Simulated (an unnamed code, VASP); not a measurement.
Si14C13: VASP beside the unnamed code

```
Si C
1.0
     0.00000    6.53700    6.53700
     6.53700    0.00000    6.53700
     6.53700    6.53700    0.00000
Si C
28 26
Direct
  0.00000 0.00000 0.00000
  0.00000 0.00000 0.33333
  0.00000 0.00000 0.66667
  0.00000 0.33333 0.00000
  0.00000 0.33333 0.33333
  0.00000 0.33333 0.66667
  0.00000 0.66667 0.00000
  0.00000 0.66667 0.33333
  0.00000 0.66667 0.66667
  0.33333 0.00000 0.00000
  0.33333 0.00000 0.33333
  0.33333 0.00000 0.66667
  0.33333 0.33333 0.00000
  0.33333 0.33333 0.33333
  0.33333 0.33333 0.66667
  0.33333 0.66667 0.00000
  0.33333 0.66667 0.33333
  0.33333 0.66667 0.66667
  0.66667 0.00000 0.00000
  0.66667 0.00000 0.33333
  0.66667 0.00000 0.66667
  0.66667 0.33333 0.00000
  0.66667 0.33333 0.33333
  0.66667 0.33333 0.66667
  0.66667 0.66667 0.00000
  0.66667 0.66667 0.33333
  0.66667 0.66667 0.66667
  0.08333 0.08333 0.08333
  0.08333 0.08333 0.41667
  0.08333 0.08333 0.75000
  0.08333 0.41667 0.08333
  0.08333 0.41667 0.41667
  0.08333 0.41667 0.75000
  0.08333 0.75000 0.08333
  0.08333 0.75000 0.41667
  0.08333 0.75000 0.75000
  0.41667 0.08333 0.08333
  0.41667 0.08333 0.41667
  0.41667 0.08333 0.75000
  0.41667 0.41667 0.08333
  0.41667 0.41667 0.41667
  0.41667 0.41667 0.75000
  0.41667 0.75000 0.08333
  0.41667 0.75000 0.41667
  0.41667 0.75000 0.75000
  0.75000 0.08333 0.08333
  0.75000 0.08333 0.41667
  0.75000 0.08333 0.75000
  0.75000 0.41667 0.08333
  0.75000 0.41667 0.41667
  0.75000 0.41667 0.75000
  0.75000 0.75000 0.08333
  0.75000 0.75000 0.41667
  0.75000 0.75000 0.75000
```

Alike in both runs: task relaxation of the atoms; functional PBE; k mesh 3 × 3 × 3; occupations fermi-dirac, width 0.01 eV; no spin polarisation.

|  | VASP | unnamed code |
| --- | --- | --- |
| version | VASP 6.6.1 | unnamed code |
| potentials or method | VASP PAW PBE potentials, release 64 (Si, C) | plane-wave PAW, scalar-relativistic |
| plane-wave cutoff (eV) | 520 | 420 |
| valence electrons in the cell | 216 | 216 |

|  | VASP | unnamed code | unnamed code less VASP |
| --- | --- | --- | --- |
| gap on the k mesh at the Fermi level, each at its own relaxed structure (eV) | 0.77 | 0.77 | +0.002 |

The unnamed code's warnings: stress scf threshold loose.

How long it took:

|  | VASP | unnamed code |
| --- | --- | --- |
| wall time | not given | 98 s |
| run on | 1 MPI rank | 1 thread |
| processor | AMD EPYC 7R13 (Zen 3) | Intel Xeon 6975P-C (Granite Rapids) |
| GPUs | 1 NVIDIA H100 GPU | none |
| launch command | `mpirun -np 1 vasp_std > vasp.out` | `dft run input.yaml --threads 1 --pin off --max-ram 3072MiB --backend cpu --events-out ev --progress --plain --runs-dir out` |

Each time is that of a single run on a shared host, so it is rough. The unnamed code's time covers its whole relaxation, of 5 steps. The unnamed code was a development build.
